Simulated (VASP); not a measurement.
# Ge (R-3) in VASP: further runs

Runs on Ge. Level: PBEsol. Tasks: single point.

Everything below comes from runs of VASP 6.6.1. Logs are shortened: lines on timing, memory, paths and dates and some standing lists are left out, and cuts for length are marked.

## Step 1: The cell of the first run

Symmetry: R-3, No. 148, trigonal system. Conventional cell: a = 10.340 Å, b = 10.340 Å, c = 6.210 Å, α = 90.00°, β = 90.00°, γ = 120.00°. Ge (site symmetry 3) has 5 Ge at 2.61 to 3.53 Å within 3.6 Å. Within 3.4 Å of Ge (site symmetry 1) lie 4 Ge at 2.61 to 2.63 Å.

## Step 2: Single point, PBEsol

INCAR reads:

```
SYSTEM = Ge
PREC = Accurate
ENCUT = 520
EDIFF = 1E-7
ISMEAR = 0
SIGMA = 0.15
LREAL = .FALSE.
LASPH = .TRUE.
NELM = 60
ALGO = Fast
ISIF = 2
LWAVE = .FALSE.
LCHARG = .TRUE.
GGA = PS
LVHAR = .TRUE.
NBANDS = 66
KPAR = 4
```

KPOINTS reads:

```
regular mesh
0
G
  9 9 9
  0 0 0
```

POSCAR reads:

```
Ge
1.0
    5.1701000000      2.9849586267      2.0698666667
   -5.1701000000      2.9849586267      2.0698666667
    0.0000000000     -5.9699172535      2.0698666667
Ge
8
Direct
    0.7160166262      0.7160166262      0.7160166262
    0.2839833738      0.2839833738      0.2839833738
    0.0302911486      0.7262027915      0.5337905696
    0.5337905696      0.0302911486      0.7262027915
    0.7262027915      0.5337905696      0.0302911486
    0.9697088514      0.2737972085      0.4662094304
    0.4662094304      0.9697088514      0.2737972085
    0.2737972085      0.4662094304      0.9697088514
```

Potentials or basis: VASP PAW PBE potentials, release 64 (Ge_d).

On the command line:

```bash
> cat potpaw_PBE.64/Ge_d/POTCAR > POTCAR
> mpirun -np 4 vasp_std > vasp.out
```

OUTCAR:

```text
SYSTEM = Ge
   PREC = Accurate
   ENCUT = 520
   EDIFF = 1E-7
   ISMEAR = 0
   LREAL = .FALSE.
   LASPH = .TRUE.
   NELM = 60
   ISIF = 2
   GGA = PS

 ion  position               nearest neighbor table
   1  0.716  0.716  0.716-   3 2.61   4 2.61   5 2.61   2 2.68
   2  0.284  0.284  0.284-   6 2.61   7 2.61   8 2.61   1 2.68
   3  0.030  0.726  0.534-   1 2.61   6 2.61   4 2.63   5 2.63
   4  0.534  0.030  0.726-   1 2.61   7 2.61   3 2.63   5 2.63
   5  0.726  0.534  0.030-   1 2.61   8 2.61   4 2.63   3 2.63
   6  0.970  0.274  0.466-   2 2.61   3 2.61   7 2.63   8 2.63
   7  0.466  0.970  0.274-   2 2.61   4 2.61   6 2.63   8 2.63
   8  0.274  0.466  0.970-   2 2.61   5 2.61   7 2.63   6 2.63

  LATTYP: Found a trigonal (rhomboedric) cell.
 ALAT       =     6.3185647129
 COS(alpha) =    -0.3390321569

  Lattice vectors:

 A1 = (   5.1701000000,   2.9849586267,   2.0698666667)
 A2 = (  -5.1701000000,   2.9849586267,   2.0698666667)
 A3 = (   0.0000000000,  -5.9699172535,   2.0698666667)

Analysis of symmetry for initial positions (statically):
=====================================================================
 Subroutine PRICEL returns:
 Original cell was already a primitive cell.

 Routine SETGRP: Setting up the symmetry group for a
 trigonal (rhombohedral) supercell.

 Subroutine GETGRP returns: Found  6 space group operations
 (whereof  6 operations were pure point group operations)
 out of a pool of 12 trial point group operations.

The static configuration has the point symmetry S_6 .

Analysis of symmetry for dynamics (positions and initial velocities):
=====================================================================
 Subroutine PRICEL returns:
 Original cell was already a primitive cell.

 Routine SETGRP: Setting up the symmetry group for a
 trigonal (rhombohedral) supercell.

 Subroutine GETGRP returns: Found  6 space group operations
 (whereof  6 operations were pure point group operations)
 out of a pool of 12 trial point group operations.

The dynamic configuration has the point symmetry S_6 .

 Subroutine INISYM returns: Found  6 space group operations
 (whereof  6 operations are pure point group operations),
 and found     1 'primitive' translations

----------------------------------------------------------------------------------------

                                     Primitive cell

  volume of cell :     191.6597

  direct lattice vectors                    reciprocal lattice vectors
     5.170100000  2.984958627  2.069866667     0.096709928  0.055835503  0.161040969
    -5.170100000  2.984958627  2.069866667    -0.096709928  0.055835503  0.161040969
     0.000000000 -5.969917254  2.069866667     0.000000000 -0.111671006  0.161040969

  length of vectors
     6.318564713  6.318564713  6.318564713     0.195970935  0.195970935  0.195970935

  position of ions in fractional coordinates (direct lattice)
     0.716016626  0.716016626  0.716016626
     0.283983374  0.283983374  0.283983374
     0.030291149  0.726202792  0.533790570
     0.533790570  0.030291149  0.726202792
     0.726202792  0.533790570  0.030291149
     0.969708851  0.273797208  0.466209430
     0.466209430  0.969708851  0.273797208
     0.273797208  0.466209430  0.969708851

  ion indices of the primitive-cell ions
   primitive index   ion index
                 1           1
                 2           2
                 3           3
                 4           4
                 5           5
                 6           6
                 7           7
                 8           8

----------------------------------------------------------------------------------------

 KPOINTS: regular mesh

Automatic generation of k-mesh.
 Grid dimensions read from file:
 generate k-points for:    9    9    9

 Generating k-lattice:

  Cartesian coordinates                     Fractional coordinates (reciprocal lattice)
     0.010745548  0.006203945  0.017893441     0.111111111  0.000000000  0.000000000
    -0.010745548  0.006203945  0.017893441     0.000000000  0.111111111  0.000000000
     0.000000000 -0.012407890  0.017893441     0.000000000  0.000000000  0.111111111

  Length of vectors
     0.021774548  0.021774548  0.021774548

  Shift w.r.t. Gamma in fractional coordinates (k-lattice)
     0.000000000  0.000000000  0.000000000

 Subroutine IBZKPT returns following result:
 ===========================================

 Found    125 irreducible k-points:

 Following reciprocal coordinates:
            Coordinates               Weight
  0.000000  0.000000  0.000000      1.000000
  0.111111  0.000000  0.000000      6.000000
  0.222222  0.000000  0.000000      6.000000
  0.333333 -0.000000 -0.000000      6.000000
  0.444444  0.000000  0.000000      6.000000
  0.111111  0.111111  0.000000      6.000000
[... 16 lines left out ...]
  0.444444  0.222222  0.000000      6.000000
 -0.444444  0.000000 -0.222222      6.000000
 [... further k-points ...]
   k-points           NKPTS =    125   k-points in BZ     NKDIM =    125   number of bands    NBANDS=     66
   number of dos      NEDOS =    301   number of ions     NIONS =      8
   total plane-waves  NPLWV = 110592
   dimension x,y,z NGX =    48 NGY =   48 NGZ =   48
   dimension x,y,z NGXF=    96 NGYF=   96 NGZF=   96
   ions per type =               8
   NGX,Y,Z   is equivalent  to a cutoff of  12.63, 12.63, 12.63 a.u.
   NGXF,Y,Z  is equivalent  to a cutoff of  25.26, 25.26, 25.26 a.u.
 SYSTEM =  Ge
   PREC   = accura    normal or accurate (medium, high low for compatibility)
   ISTART =      0    job   : 0-new  1-cont  2-samecut
   ICHARG =      2    charge: 1-file 2-atom 10-const
   ISPIN  =      1    spin polarized calculation?
   LNONCOLLINEAR =      F non collinear calculations
   LSORBIT =      F    spin-orbit coupling
   LASPH  =      T    aspherical Exc in radial PAW
   ENCUT  =  520.0 eV  38.22 Ry    6.18 a.u.  11.75 11.75 11.75*2*pi/ulx,y,z
   NELM   =     60;   NELMIN=  2; NELMDL= -5     # of ELM steps
   EDIFF  = 0.1E-06   stopping-criterion for ELM
   LREAL  =      F    real-space projection
   EDIFFG = 0.1E-05   stopping-criterion for IOM
   NSW    =      0    number of steps for IOM
   IBRION =     -1    ionic relax: 0-MD 1-quasi-New 2-CG
   NFREE  =      0    steps in history (QN), initial steepest desc. (CG)
   ISIF   =      2    stress and relaxation
   ISYM   =      2    0-nonsym 1-usesym 2-fastsym
   POTIM  = 0.5000    time-step for ionic-motion
   TEBEG  =    0.0;   TEEND  =   0.0 temperature during run
   PSTRESS=    0.0 pullay stress
   NELECT =     112.0000    total number of electrons
   NUPDOWN=      -1.0000    fix difference up-down
   EMIN   =  10.00;   EMAX   =-10.00  energy-range for DOS
   EFERMI =   0.00;   METHOD = LEGACY
   ISMEAR =     0;   SIGMA  =   0.15  broadening in eV -4-tet -1-fermi 0-gaus
   EFERMI_NEDOS =   21; number of points for ismear=-14 and -15
   IALGO  =     68    algorithm
   IMIX   =      4    mixing-type and parameters
     AMIX     =   0.40;   BMIX     =  1.00
     AMIX_MAG =   1.60;   BMIX_MAG =  1.00
  volume/ion in A,a.u.               =      23.96       161.67
  Fermi-wavevector in a.u.,A,eV,Ry     =   1.368686  2.586442 25.487819  1.873302
  Thomas-Fermi vector in A             =   2.494628
   LORBIT       =      0    0 simple, 1 ext, 2 COOP (PROOUT), +10 PAW based schemes
   GGA     = PS    functional components
   LHFCALC =     F    Hartree Fock is set to
   AEXX    =    0.0000 exact exchange contribution
   IVDW    =     0    specifies the selected vdW correction
   LEPSILON=     F    determine dielectric tensor
   LRPA    =     F    only Hartree local field effects (RPA)
 non-spin polarized calculation
 RMM-DIIS sequential band-by-band and
 Gauss-broadening in eV      SIGMA  =   0.15
  energy-cutoff  :      520.00
  volume of cell :      191.66
 maximum number of plane-waves:      5190
   NGX = 23   NGY = 23   NGZ = 23

 number of electron     111.9999989 magnetization

 Free energy of the ion-electron system (eV)
  ---------------------------------------------------
  ext. energy  EPLUGINS =         0.00000000
  ---------------------------------------------------
  free energy    TOTEN  =       -37.79754226 eV

  energy without entropy =      -37.77860096  energy(sigma->0) =      -37.78807161

 E-fermi :   4.0232     XC(G=0): -10.0625

 val. band max:        4.0224211657   @ k =   0.4444   0.3333   0.3333
 cond. band min:       4.0425492414   @ k =  -0.3333   0.3333   0.3333
 fundamental gap:      0.0201280757
 Fermi energy:         4.0232193456

 k-point     1 :       0.0000    0.0000    0.0000
  band No.  band energies     occupation
      1     -20.4342      2.00000
      2     -20.4342      2.00000
      3     -20.4296      2.00000
      4     -20.4246      2.00000
      5     -20.4246      2.00000
      6     -20.4123      2.00000
[... 58 lines left out ...]
     65       8.7732      0.00000
     66       9.9779      0.00000

 k-point     2 :       0.1111    0.0000    0.0000
  band No.  band energies     occupation
      1     -20.4345      2.00000
      2     -20.4334      2.00000
      3     -20.4297      2.00000
      4     -20.4247      2.00000
      5     -20.4237      2.00000
      6     -20.4123      2.00000
[... 58 lines left out ...]
     65       8.6029      0.00000
     66       9.4205      0.00000

 k-point     3 :       0.2222    0.0000    0.0000
  band No.  band energies     occupation
      1     -20.4350      2.00000
      2     -20.4314      2.00000
      3     -20.4291      2.00000
      4     -20.4249      2.00000
      5     -20.4217      2.00000
      6     -20.4114      2.00000
[... 1438 lines left out ...]
     65       7.9191      0.00000
     66       8.3754      0.00000

 k-point    24 :      -0.4444    0.0000   -0.2222
  band No.  band energies     occupation
      1     -20.4349      2.00000
      2     -20.4309      2.00000
      3     -20.4251      2.00000
      4     -20.4235      2.00000
      5     -20.4168      2.00000
      6     -20.4093      2.00000
[... 58 lines left out ...]
     65       8.2365      0.00000
     66       8.4423      0.00000

 [... further k-points ...]
[... 5 lines left out ...]
  --------------------------------------------------------------------------------------
  -------------------------------------------------------------------------------------
  Total       -9.0962474     -9.0962474     -9.9132781     -0.0000000      0.0000000     -0.0000000
  in kB      -76.0399752    -76.0399752    -82.8699337     -0.0000002      0.0000000     -0.0000000
  external PRESSURE =     -78.3166281 kB  Pullay stress =       0.0000000 kB

 VOLUME and BASIS-vectors are now :
 -----------------------------------------------------------------------------
  energy-cutoff  :      520.00
  volume of cell :      191.66
      direct lattice vectors                 reciprocal lattice vectors
     5.170100000  2.984958627  2.069866667     0.096709928  0.055835503  0.161040969
    -5.170100000  2.984958627  2.069866667    -0.096709928  0.055835503  0.161040969
     0.000000000 -5.969917254  2.069866667     0.000000000 -0.111671006  0.161040969

 POSITION                                       TOTAL-FORCE (eV/Angst)
 -----------------------------------------------------------------------------------
      0.00000     -0.00000      4.44618         0.000000      0.000000     -0.345147
      0.00000     -0.00000      1.76342         0.000000     -0.000000      0.345147
     -3.59793     -0.92858      2.67072         0.215516     -0.067207     -0.231192
      2.60314     -2.65161      2.67072        -0.049555      0.220246     -0.231192
      0.99479      3.58019      2.67072        -0.165961     -0.153039     -0.231192
      3.59793      0.92858      3.53888        -0.215516      0.067207      0.231192
     -2.60314      2.65161      3.53888         0.049555     -0.220246      0.231192
     -0.99479     -3.58019      3.53888         0.165961      0.153039      0.231192
 -----------------------------------------------------------------------------------
    total drift:                                0.000000      0.000000     -0.000000

  FREE ENERGIE OF THE ION-ELECTRON SYSTEM (eV)
  ---------------------------------------------------
  free  energy   TOTEN  =       -37.7975422551 eV

  energy  without entropy=      -37.7786009628  energy(sigma->0) =      -37.78807161
```

Run time: 22 min. Hardware: 4 MPI ranks of Oxide Virtual Turin-like, shared host; peak memory 1 GiB.

Results:

| Quantity | Value |
| --- | --- |
| Free energy | -37.7975 eV |
| Pressure | -7.8 GPa |
| Largest force | 0.345 eV/Å |
| Band gap on the k mesh | zero (bands 56 and 57 overlap by 0.59 eV) |

Forces on the atoms (eV/Å):
```
Ge   0.000  0.000 -0.345
Ge   0.000  0.000  0.345
Ge   0.216 -0.067 -0.231
Ge  -0.050  0.220 -0.231
Ge  -0.166 -0.153 -0.231
Ge  -0.216  0.067  0.231
Ge   0.050 -0.220  0.231
Ge   0.166  0.153  0.231
```

Levels at points of the mesh, in eV from the Fermi level:
```
           k point  band 54  band 55  band 56  band 57  band 58  band 59
(0.00, 0.00, 0.00)    -0.91    -0.91    -0.39     1.26     1.61     1.61
```

Caveat: the cell stands under tension; semilocal functionals underestimate gaps, and a narrow one can read as zero; the PAW data sets were made with another functional, which shifts forces and pressure a little.

## Step 3: Single point, PBEsol

This run uses another cell than the first one, of 25.31 Å³/atom.

INCAR reads:

```
PREC = Accurate ; ENCUT = 520
EDIFF = 1E-6 ; ISMEAR = 0
SIGMA = 0.15 ; LREAL = False
LASPH = True ; NELM = 80
ALGO = Fast ; ISIF = 2
LWAVE = False ; LCHARG = False
GGA = PS ; NBANDS = 66
KPAR = 4
```

KPOINTS reads:

```
Automatic mesh
0
Gamma
  9 9 9
```

Changes to POSCAR since step 2:

```diff
@@ -2,5 +2,5 @@
 1.0
-    5.1701000000      2.9849586267      2.0698666667
-   -5.1701000000      2.9849586267      2.0698666667
-    0.0000000000     -5.9699172535      2.0698666667
+    5.1701000000      2.9849586267      2.1870333333
+   -5.1701000000      2.9849586267      2.1870333333
+    0.0000000000     -5.9699172535      2.1870333333
 Ge
```

Potentials or basis: VASP PAW PBE potentials, release 64 (Ge_d).

On the command line:

```bash
> cat potpaw_PBE.64/Ge_d/POTCAR > POTCAR
> mpirun -np 4 vasp_std > vasp.out
```

OUTCAR:

```text
PREC = Accurate
   ENCUT = 520
   EDIFF = 1E-6
   ISMEAR = 0
   LREAL = False
   LASPH = True
   NELM = 80
   ISIF = 2
   GGA = PS

 ion  position               nearest neighbor table
   1  0.716  0.716  0.716-   3 2.61   4 2.61   5 2.61   2 2.83
   2  0.284  0.284  0.284-   6 2.61   7 2.61   8 2.61   1 2.83
   3  0.030  0.726  0.534-   1 2.61   6 2.64   4 2.73   5 2.73
   4  0.534  0.030  0.726-   1 2.61   7 2.64   3 2.73   5 2.73
[... 1872 lines left out ...]
  -------------------------------------------------------------------------------------
  Total       -9.7316942     -9.7316942    -14.8427082     -0.0000001      0.0000000      0.0000000
  in kB      -76.9936886    -76.9936886   -117.4302053     -0.0000011      0.0000000      0.0000000
  external PRESSURE =     -90.4725275 kB  Pullay stress =       0.0000000 kB

 VOLUME and BASIS-vectors are now :
 -----------------------------------------------------------------------------
  energy-cutoff  :      520.00
  volume of cell :      202.51
      direct lattice vectors                 reciprocal lattice vectors
     5.170100000  2.984958627  2.187033333     0.096709928  0.055835503  0.152413467
    -5.170100000  2.984958627  2.187033333    -0.096709928  0.055835503  0.152413467
     0.000000000 -5.969917254  2.187033333     0.000000000 -0.111671006  0.152413467

 POSITION                                       TOTAL-FORCE (eV/Angst)
 -----------------------------------------------------------------------------------
      0.00000     -0.00000      4.69786         0.000000      0.000000     -0.622008
      0.00000     -0.00000      1.86324         0.000000     -0.000000      0.622008
     -3.59793     -0.92858      2.82190         0.245121      0.006873     -0.286498
      2.60314     -2.65161      2.82190        -0.128513      0.208844     -0.286498
      0.99479      3.58019      2.82190        -0.116608     -0.215717     -0.286498
      3.59793      0.92858      3.73920        -0.245121     -0.006873      0.286498
     -2.60314      2.65161      3.73920         0.128513     -0.208844      0.286498
     -0.99479     -3.58019      3.73920         0.116608      0.215717      0.286498
 -----------------------------------------------------------------------------------
    total drift:                                0.000000      0.000000     -0.000000

  FREE ENERGIE OF THE ION-ELECTRON SYSTEM (eV)
  ---------------------------------------------------
  free  energy   TOTEN  =       -37.1127148206 eV

  energy  without entropy=      -37.0885911379  energy(sigma->0) =      -37.10065298
```

stdout:

```text
POSCAR found type information on POSCAR Ge
 POSCAR found :  1 types and       8 ions
 scaLAPACK will be used
 -----------------------------------------------------------------------------
|                                                                             |
|                                                                             |
|     You enforced a specific xc type in the INCAR file but a different       |
|     I HOPE YOU KNOW WHAT YOU ARE DOING!                                     |
|                                                                             |
 -----------------------------------------------------------------------------

 LDA part: xc-table for (Slater+PW92), standard interpolation
 POSCAR, INCAR and KPOINTS ok, starting setup
 FFT: planning ... GRIDC
 FFT: planning ... GRID_SOFT
 FFT: planning ... GRID
 WAVECAR not read
 entering main loop
```

It took 12 min on 4 MPI ranks of Oxide Virtual Turin-like, shared host; peak memory 1.1 GiB.

What came out:

* Free energy: -37.1127 eV
* Pressure: -9.0 GPa
* Largest force: 0.622 eV/Å
* Band gap on the k mesh: zero (bands 56 and 57 overlap by 0.62 eV)

Forces on the atoms (eV/Å):
```
Ge   0.000  0.000 -0.622
Ge   0.000  0.000  0.622
Ge   0.245  0.007 -0.286
Ge  -0.129  0.209 -0.286
Ge  -0.117 -0.216 -0.286
Ge  -0.245 -0.007  0.286
Ge   0.129 -0.209  0.286
Ge   0.117  0.216  0.286
```

Caveat: the cell stands under tension; semilocal functionals underestimate gaps, and a narrow one can read as zero; the PAW data sets were made with another functional, which shifts forces and pressure a little.

The gap in the log of VASP goes by the Fermi energy; the results here count the filled bands.